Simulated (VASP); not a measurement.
# PrScO (R3m) in VASP: relaxation of cell and atoms with PBE

Aim: the relaxation of cell and atoms of PrScO with PBE.

All numbers are computed with VASP 6.6.1; they aren't measurements. Logs are shortened: lines on timing, memory, paths and dates and some standing lists are left out, and cuts for length are marked.

### Step 1. The cell of the first run

The structure is trigonal, space group R3m (No. 160). The conventional cell has a = 4.224 Å, b = 4.224 Å, c = 11.840 Å, α = 90.00°, β = 90.00°, γ = 120.00°. Pr (site symmetry 3m) has 3 Sc at 2.47 Å and 3 O at 2.56 Å within 3.3 Å. Sc (site symmetry 3m) has 3 O at 2.46 Å and 3 Pr at 2.47 Å within 3.3 Å. Within 3.3 Å of O (site symmetry 3m) lie 3 Sc at 2.46 Å and 3 Pr at 2.56 Å.

The cell was generated, and may not be a known phase.

### Step 2. Relaxation of cell and atoms, PBE

The input, INCAR:

```
SYSTEM = PrScO
  ALGO = Normal
  EDIFF = 1E-7
  EDIFFG = -0.08
  ENCUT = 600
  GGA = PE
  GGA_COMPAT = .False.
  IBRION = 2
  ISIF = 3
  ISMEAR = 0
  LASPH = .True.
  LCHARG = .False.
  LMAXMIX = 6
  LREAL = .False.
  LWAVE = .False.
  NELM = 200
  NELMIN = 4
  NSW = 36
  PREC = Accurate
  SIGMA = 0.2
```

The input, KPOINTS:

```
k-points
0
Gamma
  6 6 6
  0 0 0
```

The input, POSCAR:

```
PrScO
1.0
    2.1120841400      1.2194123500      3.9466511600
   -2.1120841400      1.2194123500      3.9466511600
    0.0000000000     -2.4388246900      3.9466511600
Pr Sc O
1 1 1
Direct
    0.2476806100      0.2476806100      0.2476806100
    0.9498255700      0.9498255700      0.9498255700
    0.6466593200      0.6466593200      0.6466593200
```

Potentials or basis: VASP PAW PBE potentials, release 64 (Pr_3, Sc_sv, O), 4f in core.

The run is started by

```console
cat potpaw_PBE.64/Pr_3/POTCAR potpaw_PBE.64/Sc_sv/POTCAR potpaw_PBE.64/O/POTCAR > POTCAR
mpirun -np 1 vasp_std > vasp.out
```

OUTCAR:

```text
SYSTEM = PrScO
   EDIFF = 1E-7
   EDIFFG = -0.08
   ENCUT = 600
   GGA = PE
   IBRION = 2
   ISIF = 3
   ISMEAR = 0
   LASPH = .True.
   LREAL = .False.
   NELM = 200
   NELMIN = 4
   NSW = 36
   PREC = Accurate

 ion  position               nearest neighbor table
   1  0.248  0.248  0.248-   2 2.47   2 2.47   2 2.47   3 2.56   3 2.56   3 2.56   2 3.53
   2  0.950  0.950  0.950-   3 2.46   3 2.46   3 2.46   1 2.47   1 2.47   1 2.47   1 3.53
   3  0.647  0.647  0.647-   2 2.46   2 2.46   2 2.46   1 2.56   1 2.56   1 2.56

  LATTYP: Found a trigonal (rhomboedric) cell.
 ALAT       =     4.6393880278
 COS(alpha) =     0.5854937992

  Lattice vectors:

 A1 = (   2.1120841400,   1.2194123500,   3.9466511600)
 A2 = (  -2.1120841400,   1.2194123500,   3.9466511600)
 A3 = (   0.0000000000,  -2.4388246900,   3.9466511600)

Analysis of symmetry for initial positions (statically):
=====================================================================
 Subroutine PRICEL returns:
 Original cell was already a primitive cell.

 Routine SETGRP: Setting up the symmetry group for a
 trigonal (rhombohedral) supercell.

 Subroutine GETGRP returns: Found  6 space group operations
 (whereof  6 operations were pure point group operations)
 out of a pool of 12 trial point group operations.

The static configuration has the point symmetry C_3v.

Analysis of symmetry for dynamics (positions and initial velocities):
=====================================================================
 Subroutine PRICEL returns:
 Original cell was already a primitive cell.

 Routine SETGRP: Setting up the symmetry group for a
 trigonal (rhombohedral) supercell.

 Subroutine GETGRP returns: Found  6 space group operations
 (whereof  6 operations were pure point group operations)
 out of a pool of 12 trial point group operations.

The dynamic configuration has the point symmetry C_3v.

 Subroutine INISYM returns: Found  6 space group operations
 (whereof  6 operations are pure point group operations),
 and found     1 'primitive' translations

----------------------------------------------------------------------------------------

                                     Primitive cell

  volume of cell :      60.9876

  direct lattice vectors                    reciprocal lattice vectors
     2.112084140  1.219412350  3.946651160     0.236732993  0.136677857  0.084459791
    -2.112084140  1.219412350  3.946651160    -0.236732993  0.136677857  0.084459791
     0.000000000 -2.438824690  3.946651160     0.000000000 -0.273355715  0.084459792

  length of vectors
[... 103 lines left out ...]
     AMIX     =   0.40;   BMIX     =  1.00
     AMIX_MAG =   1.60;   BMIX_MAG =  1.00
  volume/ion in A,a.u.               =      20.33       137.19
  Fermi-wavevector in a.u.,A,eV,Ry     =   1.262933  2.386597 21.701282  1.594999
  Thomas-Fermi vector in A             =   2.396316
   LORBIT       =      0    0 simple, 1 ext, 2 COOP (PROOUT), +10 PAW based schemes
   GGA     = PE    functional components
   LHFCALC =     F    Hartree Fock is set to
   AEXX    =    0.0000 exact exchange contribution
   IVDW    =     0    specifies the selected vdW correction
   LEPSILON=     F    determine dielectric tensor
   LRPA    =     F    only Hartree local field effects (RPA)
 conjugate gradient relaxation of ions
 non-spin polarized calculation
 Gauss-broadening in eV      SIGMA  =   0.20
  energy-cutoff  :      600.00
  volume of cell :       60.99
 maximum number of plane-waves:      2074
 NGX is ok and might be reduce to    40
   NGX = 19   NGY = 19   NGZ = 19

--------------------------------------- Ionic step        1  -------------------------------------------

 number of electron      27.9999999 magnetization

 Free energy of the ion-electron system (eV)
  ---------------------------------------------------
  ext. energy  EPLUGINS =         0.00000000
  ---------------------------------------------------
  free energy    TOTEN  =       -14.88139603 eV

  energy without entropy =      -14.78942951  energy(sigma->0) =      -14.83541277

------------------------ aborting loop because EDIFF is reached ----------------------------------------

  FORCE on cell =-STRESS in cart. coord.  units (eV):
  Direction    XX          YY          ZZ          XY          YZ          ZX
  --------------------------------------------------------------------------------------
  -------------------------------------------------------------------------------------
  Total        5.4603022      5.4603022     -1.7509250      0.0000000     -0.0000000      0.0000000
  in kB      143.4450184    143.4450183    -45.9977228      0.0000000     -0.0000000      0.0000000
  external PRESSURE =      80.2974380 kB  Pullay stress =       0.0000000 kB
[... 92 lines left out ...]
  FREE ENERGIE OF THE ION-ELECTRON SYSTEM (eV)
  ---------------------------------------------------
  free  energy   TOTEN  =       -15.2931531837 eV

  energy  without entropy=      -15.2043971516  energy(sigma->0) =      -15.24877517

 E-fermi :   3.9501     XC(G=0):  -9.9491

 val. band max:        3.9223477311   @ k =   0.1667  -0.0000  -0.0000
 cond. band min:       3.9676540035   @ k =   0.5000   0.1667   0.1667
 fundamental gap:      0.0453062724
 Fermi energy:         3.9501243503

 k-point     1 :       0.0000    0.0000    0.0000
  band No.  band energies     occupation
      1     -45.8202      2.00000
      2     -32.4573      2.00000
      3     -24.5408      2.00000
      4     -24.5408      2.00000
      5     -24.4409      2.00000
      6     -14.8383      2.00000
[... 493 lines left out ...]
     17       5.8238      0.00000
     18       6.3029      0.00000

 [... further k-points ...]

[... ionic steps 4 to 28 ...]

--------------------------------------- Ionic step       29  -------------------------------------------

 number of electron      27.9999998 magnetization

------------------------ aborting loop because EDIFF is reached ----------------------------------------
[... 69 lines left out ...]
--------------------------------------- Ionic step       31  -------------------------------------------

 number of electron      28.0000001 magnetization

 Free energy of the ion-electron system (eV)
  ---------------------------------------------------
  ext. energy  EPLUGINS =         0.00000000
  ---------------------------------------------------
  free energy    TOTEN  =       -19.44324338 eV

  energy without entropy =      -19.38039627  energy(sigma->0) =      -19.41181983

 E-fermi :   4.1943     XC(G=0): -10.0948

 val. band max:        4.1909121986   @ k =   0.5000   0.1667   0.1667
 cond. band min:       4.2265693384   @ k =   0.3333   0.3333   0.1667
 fundamental gap:      0.0356571398
 Fermi energy:         4.1943408343

 k-point     1 :       0.0000    0.0000    0.0000
  band No.  band energies     occupation
      1     -45.4453      2.00000
      2     -32.1319      2.00000
      3     -24.1769      2.00000
      4     -24.1769      2.00000
      5     -24.1339      2.00000
      6     -14.8203      2.00000
[... 525 lines left out ...]
  FREE ENERGIE OF THE ION-ELECTRON SYSTEM (eV)
  ---------------------------------------------------
  free  energy   TOTEN  =       -19.4432433802 eV

  energy  without entropy=      -19.3803962713  energy(sigma->0) =      -19.41181983

 reached required accuracy - stopping structural energy minimisation
```

OSZICAR:

```text
N       E                     dE             d eps       ncg     rms          rms(c)
DAV:   1     0.360231985912E+03    0.36023E+03   -0.14773E+04  1152   0.174E+03
DAV:   2     0.242252037035E+02   -0.33601E+03   -0.33199E+03  1200   0.500E+02
DAV:   3    -0.154958216573E+02   -0.39721E+02   -0.38466E+02  2080   0.149E+02
[... 387 lines left out ...]
DAV:   6    -0.194432371268E+02   -0.35912E-04   -0.68401E-05  1824   0.672E-02    0.233E-02
DAV:   7    -0.194432433769E+02   -0.62501E-05   -0.28314E-05  1788   0.434E-02    0.322E-03
DAV:   8    -0.194432435763E+02   -0.19936E-06   -0.23691E-06  1966   0.145E-02    0.194E-03
DAV:   9    -0.194432433921E+02    0.18425E-06   -0.12452E-07   924   0.286E-03    0.414E-04
DAV:  10    -0.194432433802E+02    0.11898E-07   -0.22925E-08   720   0.185E-03
  31 F= -.19443243E+02 E0= -.19411820E+02  d E =-.100321E-01
```

It took 30 min on 1 thread of AMD EPYC 7R13 (Zen 3), shared host; peak memory 0.26 GiB.

What came out:

```
Free energy                           : -19.4432 eV
Relaxed volume                        : 21.41 Å³/atom
Relaxed cell                          : a = 4.114 Å, b = 4.114 Å, c = 4.114 Å, α = 75.94°, β = 75.94°, γ = 75.94°
Space group after relaxing (to 0.1 Å) : R3m (No. 160)
Energy gained by relaxing             : 1520.6 meV/atom
Ionic steps                           : 31
Pressure after relaxing               : 0.1 GPa
Largest force after relaxing          : 0.068 eV/Å
Band gap on the k mesh                : zero (bands 14 and 15 overlap by 0.73 eV)
```

Forces in eV/Å, atoms in the order of the input:
```
Pr   0.000  0.000  0.063
Sc   0.000  0.000 -0.068
O    0.000  0.000  0.005
```

Step by step:
```tsv
step	energy change (eV)	largest force (eV/Å)	pressure (GPa)	volume (Å³)
1	0.0000	1.1573	8.03	60.99
2	-0.4045	0.7838	-4.43	70.14
3	-0.4118	0.8002	-3.31	68.66
4	-0.5813	0.6112	-3.02	65.77
5	-0.7333	0.5120	-2.25	61.33
6	-0.7454	0.6832	-1.70	59.48
7	-0.7927	0.6658	1.70	56.29
8	-0.7936	0.6675	2.45	55.72
9	-0.8367	0.8000	2.79	55.37
10	-1.0278	1.3664	3.86	54.32
11	-1.7599	2.4943	5.05	52.18
12	-2.6807	3.1001	21.96	47.75
13	-2.6490	2.1606	11.05	49.25
14	-2.7386	2.2240	15.42	48.51
15	-2.7408	2.2612	17.40	48.24
16	-2.7520	2.2759	17.96	48.25
17	-2.7705	2.6956	19.76	48.26
18	-2.7989	2.6951	19.46	48.42
19	-2.8825	2.6970	18.57	48.91
20	-3.0429	2.7101	16.79	49.90
21	-3.3291	2.7586	13.30	51.93
22	-3.7492	2.8622	7.34	56.14
23	-4.0590	3.0595	0.42	65.22
24	-4.1984	2.4223	-1.13	65.44
25	-4.4392	1.2519	-3.62	66.09
26	-4.3750	1.7183	-0.88	67.40
27	-4.5016	0.9057	-3.74	66.55
28	-4.5486	0.5728	0.41	64.40
29	-4.5518	0.3256	-0.48	64.81
30	-4.5568	0.2316	-0.33	64.63
31	-4.5618	0.0678	0.13	64.23
```

Final structure:
```cif
data_structure
_symmetry_space_group_name_H-M 'P 1'
_symmetry_Int_Tables_number 1
_cell_length_a 4.1136
_cell_length_b 4.1136
_cell_length_c 4.1136
_cell_angle_alpha 75.936
_cell_angle_beta 75.936
_cell_angle_gamma 75.936
_cell_volume 64.23
loop_
_atom_site_label
_atom_site_type_symbol
_atom_site_fract_x
_atom_site_fract_y
_atom_site_fract_z
_atom_site_occupancy
Pr1 Pr 0.35517 0.35517 0.35517 1
Sc1 Sc 0.85609 0.85609 0.85609 1
O1 O 0.63290 0.63290 0.63290 1
```

Levels at points of the mesh, in eV from the Fermi level:
```
           k point  band 11  band 12  band 13  band 14  band 15  band 16  band 17  band 18
(0.00, 0.00, 0.00)    -5.00    -4.78    -2.72    -0.25    -0.25     1.36     1.36     3.40
(0.50, 0.00, 0.00)    -4.65    -4.52    -0.08     0.17     0.33     1.43     1.64     1.76
(0.50, 0.50, 0.00)    -4.46    -4.34    -1.07    -0.68     0.19     1.00     2.16     2.27
(0.50, 0.50, 0.50)    -4.59    -4.41    -0.70     0.43     0.43     1.86     1.96     1.96
```

Caveat: spin-orbit coupling is left out, which moves the levels of the heavy elements; the 4f electrons are frozen in the core, so they carry no moment and show no levels; the run has no spin polarisation; the relaxation stopped at a loose force limit of 0.08 eV/Å, so its end isn't a converged minimum. Spin polarisation is off, so any magnetic state and its effect on volume and gap are missing.

The gap in the log of VASP goes by the Fermi energy; the results here count the filled bands.